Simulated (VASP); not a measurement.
# InB8 (P-43m) in VASP: a series of runs

The runs below take InB8 through relaxation of cell and atoms, single point, with PBE.

All numbers are computed with VASP 6.6.1; they aren't measurements. Logs are shortened: lines on timing, memory, paths and dates and some standing lists are left out, and cuts for length are marked.

## (1) The cell of the first run

The structure is cubic, space group P-43m (No. 215). Conventional cell: a = 4.498 Å, b = 4.498 Å, c = 4.498 Å, α = 90.00°, β = 90.00°, γ = 90.00°. In (site symmetry -43m) has 10 B at 2.19 to 2.25 Å within 2.9 Å. B (site symmetry 3m) has 4 B at 1.71 to 2.04 Å and 1 In at 2.19 Å within 2.3 Å. B (site symmetry -43m) has 4 B at 1.71 Å within 2.3 Å. B (site symmetry -42m) has 4 B at 2.04 Å and 2 In at 2.25 Å within 2.7 Å.

The cell was generated, and may not be a known phase.

## (2) Relaxation of cell and atoms, PBE

INCAR

```
ALGO = Normal
EDIFF = 1E-7
EDIFFG = -0.01
ENCUT = 500
GGA = PE
GGA_COMPAT = F
IBRION = 2
ISIF = 3
ISMEAR = 0
LASPH = T
LCHARG = F
LREAL = F
LWAVE = F
NELM = 120
NELMIN = 4
NSW = 100
PREC = Accurate
SIGMA = 0.1
```

KPOINTS

```
k-points
0
Gamma
  8 8 8
```

POSCAR

```
InB8
1.0
    4.4980200387      0.0000000000      0.0000000000
    0.0000000000      4.4980200387      0.0000000000
    0.0000000000      0.0000000000      4.4980200387
In B
1 8
Direct
    0.5000000000      0.5000000000      0.5000000000
    0.2193549734      0.2193549734      0.2193549734
    0.7806450266      0.7806450266      0.2193549734
    0.7806450266      0.2193549734      0.7806450266
    0.2193549734      0.7806450266      0.7806450266
    0.0000000000      0.0000000000      0.0000000000
    0.0000000000      0.5000000000      0.5000000000
    0.5000000000      0.0000000000      0.5000000000
    0.5000000000      0.5000000000      0.0000000000
```

Potentials or basis: VASP PAW PBE potentials, release 64 (In_d, B).

Command:

```
cat potpaw_PBE.64/In_d/POTCAR potpaw_PBE.64/B/POTCAR > POTCAR
mpirun -np 1 vasp_std > vasp.out
```

OUTCAR:

```text
EDIFF = 1E-7
   EDIFFG = -0.01
   ENCUT = 500
   GGA = PE
   IBRION = 2
   ISIF = 3
   ISMEAR = 0
   LASPH = T
   LREAL = F
   NELM = 120
   NELMIN = 4
   NSW = 100
   PREC = Accurate

 ion  position               nearest neighbor table
   1  0.500  0.500  0.500-   2 2.19   3 2.19   4 2.19   5 2.19   7 2.25   8 2.25   9 2.25   9 2.25
                             8 2.25   7 2.25
   2  0.219  0.219  0.219-   6 1.71   7 2.04   8 2.04   9 2.04   1 2.19
   3  0.781  0.781  0.219-   6 1.71   7 2.04   8 2.04   9 2.04   1 2.19
   4  0.781  0.219  0.781-   6 1.71   7 2.04   8 2.04   9 2.04   1 2.19
   5  0.219  0.781  0.781-   6 1.71   7 2.04   8 2.04   9 2.04   1 2.19
   6  0.000  0.000  0.000-   2 1.71   3 1.71   4 1.71   5 1.71
   7  0.000  0.500  0.500-   2 2.04   3 2.04   4 2.04   5 2.04   1 2.25   1 2.25
   8  0.500  0.000  0.500-   2 2.04   3 2.04   4 2.04   5 2.04   1 2.25   1 2.25
   9  0.500  0.500  0.000-   2 2.04   3 2.04   4 2.04   5 2.04   1 2.25   1 2.25

  LATTYP: Found a simple cubic cell.
 ALAT       =     4.4980200387

  Lattice vectors:

 A1 = (   4.4980200387,   0.0000000000,   0.0000000000)
 A2 = (   0.0000000000,   4.4980200387,   0.0000000000)
 A3 = (   0.0000000000,   0.0000000000,   4.4980200387)

Analysis of symmetry for initial positions (statically):
=====================================================================
 Subroutine PRICEL returns:
 Original cell was already a primitive cell.

 Routine SETGRP: Setting up the symmetry group for a
 simple cubic supercell.

 Subroutine GETGRP returns: Found 24 space group operations
 (whereof 24 operations were pure point group operations)
 out of a pool of 48 trial point group operations.

The static configuration has the point symmetry T_d .

Analysis of symmetry for dynamics (positions and initial velocities):
=====================================================================
 Subroutine PRICEL returns:
 Original cell was already a primitive cell.

 Routine SETGRP: Setting up the symmetry group for a
 simple cubic supercell.

 Subroutine GETGRP returns: Found 24 space group operations
 (whereof 24 operations were pure point group operations)
 out of a pool of 48 trial point group operations.

The dynamic configuration has the point symmetry T_d .

 Subroutine INISYM returns: Found 24 space group operations
 (whereof 24 operations are pure point group operations),
 and found     1 'primitive' translations

----------------------------------------------------------------------------------------

                                     Primitive cell

  volume of cell :      91.0048

  direct lattice vectors                    reciprocal lattice vectors
     4.498020039  0.000000000  0.000000000     0.222320041  0.000000000  0.000000000
     0.000000000  4.498020039  0.000000000     0.000000000  0.222320041  0.000000000
     0.000000000  0.000000000  4.498020039     0.000000000  0.000000000  0.222320041

  length of vectors
     4.498020039  4.498020039  4.498020039     0.222320041  0.222320041  0.222320041

  position of ions in fractional coordinates (direct lattice)
     0.500000000  0.500000000  0.500000000
     0.219354973  0.219354973  0.219354973
     0.780645027  0.780645027  0.219354973
     0.780645027  0.219354973  0.780645027
     0.219354973  0.780645027  0.780645027
     0.000000000  0.000000000  0.000000000
     0.000000000  0.500000000  0.500000000
     0.500000000  0.000000000  0.500000000
     0.500000000  0.500000000  0.000000000

  ion indices of the primitive-cell ions
   primitive index   ion index
                 1           1
                 2           2
                 3           3
[... 93 lines left out ...]
   ISMEAR =     0;   SIGMA  =   0.10  broadening in eV -4-tet -1-fermi 0-gaus
   EFERMI_NEDOS =   21; number of points for ismear=-14 and -15
   IALGO  =     38    algorithm
   IMIX   =      4    mixing-type and parameters
     AMIX     =   0.40;   BMIX     =  1.00
     AMIX_MAG =   1.60;   BMIX_MAG =  1.00
  volume/ion in A,a.u.               =      10.11        68.24
  Fermi-wavevector in a.u.,A,eV,Ry     =   1.212795  2.291850 20.012420  1.470871
  Thomas-Fermi vector in A             =   2.348268
   LORBIT       =      0    0 simple, 1 ext, 2 COOP (PROOUT), +10 PAW based schemes
   GGA     = PE    functional components
   LHFCALC =     F    Hartree Fock is set to
   AEXX    =    0.0000 exact exchange contribution
   IVDW    =     0    specifies the selected vdW correction
   LEPSILON=     F    determine dielectric tensor
   LRPA    =     F    only Hartree local field effects (RPA)
 conjugate gradient relaxation of ions
 non-spin polarized calculation
 Gauss-broadening in eV      SIGMA  =   0.10
  energy-cutoff  :      500.00
  volume of cell :       91.00
 maximum number of plane-waves:      2360
 NGX is ok and might be reduce to    36

--------------------------------------- Ionic step        1  -------------------------------------------

 number of electron      37.0000012 magnetization

 Free energy of the ion-electron system (eV)
  ---------------------------------------------------
  ext. energy  EPLUGINS =         0.00000000
  ---------------------------------------------------
  free energy    TOTEN  =       -44.97819437 eV

  energy without entropy =      -44.96519778  energy(sigma->0) =      -44.97169608

------------------------ aborting loop because EDIFF is reached ----------------------------------------

  FORCE on cell =-STRESS in cart. coord.  units (eV):
  Direction    XX          YY          ZZ          XY          YZ          ZX
  --------------------------------------------------------------------------------------
  -------------------------------------------------------------------------------------
  Total       -0.2024772     -0.2024772     -0.2024772      0.0000000     -0.0000000     -0.0000000
  in kB       -3.5646965     -3.5646965     -3.5646965      0.0000000     -0.0000000     -0.0000000
  external PRESSURE =      -3.5646965 kB  Pullay stress =       0.0000000 kB

 VOLUME and BASIS-vectors are now :
 -----------------------------------------------------------------------------
  energy-cutoff  :      500.00
  volume of cell :       91.00
      direct lattice vectors                 reciprocal lattice vectors
     4.498020039  0.000000000  0.000000000     0.222320041  0.000000000  0.000000000
     0.000000000  4.498020039  0.000000000     0.000000000  0.222320041  0.000000000
     0.000000000  0.000000000  4.498020039     0.000000000  0.000000000  0.222320041

 POSITION                                       TOTAL-FORCE (eV/Angst)
 -----------------------------------------------------------------------------------
      2.24901      2.24901      2.24901        -0.000000     -0.000000      0.000000
      0.98666      0.98666      0.98666        -0.012338     -0.012338     -0.012338
      3.51136      3.51136      0.98666         0.012338      0.012338     -0.012338
      3.51136      0.98666      3.51136         0.012338     -0.012338      0.012338
      0.98666      3.51136      3.51136        -0.012338      0.012338      0.012338
      0.00000      0.00000      0.00000        -0.000000      0.000000      0.000000
      0.00000      2.24901      2.24901        -0.000000      0.000000      0.000000
      2.24901      0.00000      2.24901        -0.000000      0.000000      0.000000
      2.24901      2.24901      0.00000        -0.000000     -0.000000      0.000000
 -----------------------------------------------------------------------------------
    total drift:                               -0.000000     -0.000000     -0.000000

  FREE ENERGIE OF THE ION-ELECTRON SYSTEM (eV)
  ---------------------------------------------------
  free  energy   TOTEN  =       -44.9781943730 eV

  energy  without entropy=      -44.9651977794  energy(sigma->0) =      -44.97169608

--------------------------------------- Ionic step        2  -------------------------------------------

 number of electron      37.0000011 magnetization

 Free energy of the ion-electron system (eV)
  ---------------------------------------------------
  ext. energy  EPLUGINS =         0.00000000
  ---------------------------------------------------
  free energy    TOTEN  =       -44.97845233 eV

  energy without entropy =      -44.96551912  energy(sigma->0) =      -44.97198573

 E-fermi :   5.0154     XC(G=0): -11.0357

 val. band max:        5.0123388797   @ k =   0.5000   0.3750   0.3750
 cond. band min:       5.0632692952   @ k =   0.3750   0.3750   0.0000
 fundamental gap:      0.0509304155
 Fermi energy:         5.0153528783

 k-point     1 :       0.0000    0.0000    0.0000
  band No.  band energies     occupation
      1     -10.0052      2.00000
      2     -10.0052      2.00000
      3      -9.7667      2.00000
      4      -9.7667      2.00000
      5      -9.7667      2.00000
      6      -7.7936      2.00000
[... 613 lines left out ...]
     22      10.5526      0.00000
     23      11.2959      0.00000

 [... further k-points ...]
[... 5 lines left out ...]
  --------------------------------------------------------------------------------------
  -------------------------------------------------------------------------------------
  Total        0.0752097      0.0752097      0.0752097      0.0000000     -0.0000000      0.0000000
  in kB        1.3284193      1.3284193      1.3284193      0.0000000     -0.0000000      0.0000000
  external PRESSURE =       1.3284193 kB  Pullay stress =       0.0000000 kB

 VOLUME and BASIS-vectors are now :
 -----------------------------------------------------------------------------
  energy-cutoff  :      500.00
  volume of cell :       90.71
      direct lattice vectors                 reciprocal lattice vectors
     4.493138169  0.000000000 -0.000000000     0.222561596 -0.000000000  0.000000000
     0.000000000  4.493138169  0.000000000     0.000000000  0.222561596  0.000000000
    -0.000000000 -0.000000000  4.493138169     0.000000000 -0.000000000  0.222561596

 POSITION                                       TOTAL-FORCE (eV/Angst)
 -----------------------------------------------------------------------------------
      2.24657      2.24657      2.24657        -0.000000      0.000000     -0.000000
      0.98500      0.98500      0.98500         0.001445      0.001445      0.001445
      3.50814      3.50814      0.98500        -0.001445     -0.001445      0.001445
      3.50814      0.98500      3.50814        -0.001445      0.001445     -0.001445
      0.98500      3.50814      3.50814         0.001445     -0.001445     -0.001445
      4.49314      0.00000     -0.00000         0.000000     -0.000000     -0.000000
      4.49314      2.24657      2.24657         0.000000      0.000000     -0.000000
      2.24657     -0.00000      2.24657        -0.000000     -0.000000     -0.000000
      2.24657      2.24657      0.00000        -0.000000      0.000000     -0.000000
 -----------------------------------------------------------------------------------
    total drift:                               -0.000000     -0.000000     -0.000000

  FREE ENERGIE OF THE ION-ELECTRON SYSTEM (eV)
  ---------------------------------------------------
  free  energy   TOTEN  =       -44.9784523342 eV

  energy  without entropy=      -44.9655191172  energy(sigma->0) =      -44.97198573

 reached required accuracy - stopping structural energy minimisation
```

Run time: 2.2 min. Hardware: 1 thread of Intel Xeon 8481C, shared host; peak memory 0.24 GiB.

What came out:

| Property | Result |
| --- | --- |
| Free energy | -44.9785 eV |
| Relaxed volume | 10.08 Å³/atom |
| Relaxed cell | a = 4.493 Å, b = 4.493 Å, c = 4.493 Å, α = 90.00°, β = 90.00°, γ = 90.00° |
| Space group after relaxing (to 0.1 Å) | P-43m (No. 215) |
| Energy gained by relaxing | 0.0 meV/atom |
| Ionic steps | 2 |
| Pressure after relaxing | 0.1 GPa |
| Band gap on the k mesh | zero (an odd number of electrons rules out a gap without spin polarisation) |

Forces in eV/Å, atoms in the order of the input:
```
In   0.000  0.000  0.000
B    0.001  0.001  0.001
B   -0.001 -0.001  0.001
B   -0.001  0.001 -0.001
B    0.001 -0.001 -0.001
B    0.000  0.000  0.000
B    0.000  0.000  0.000
B    0.000  0.000  0.000
B    0.000  0.000  0.000
```

Step by step:
| step | energy change (eV) | largest force (eV/Å) | pressure (GPa) | volume (Å³) |
| --- | --- | --- | --- | --- |
| 1 | 0.0000 | 0.0214 | -0.36 | 91.00 |
| 2 | -0.0003 | 0.0025 | 0.13 | 90.71 |

Final structure:
```
In B
1.0
     4.49314    0.00000    0.00000
     0.00000    4.49314    0.00000
     0.00000    0.00000    4.49314
In B
1 8
Cartesian
  2.2466 2.2466 2.2466
  0.9850 0.9850 0.9850
  3.5081 3.5081 0.9850
  3.5081 0.9850 3.5081
  0.9850 3.5081 3.5081
  4.4931 0.0000 0.0000
  4.4931 2.2466 2.2466
  2.2466 0.0000 2.2466
  2.2466 2.2466 0.0000
```

Caveat: spin-orbit coupling is left out, which moves the levels of the heavy elements; an odd number of electrons without spin polarisation forces a metal; a magnetic or distorted state may lie lower.

(Part 1 of 2 ends here.)

The gap in the log of VASP goes by the Fermi energy; the results here count the filled bands.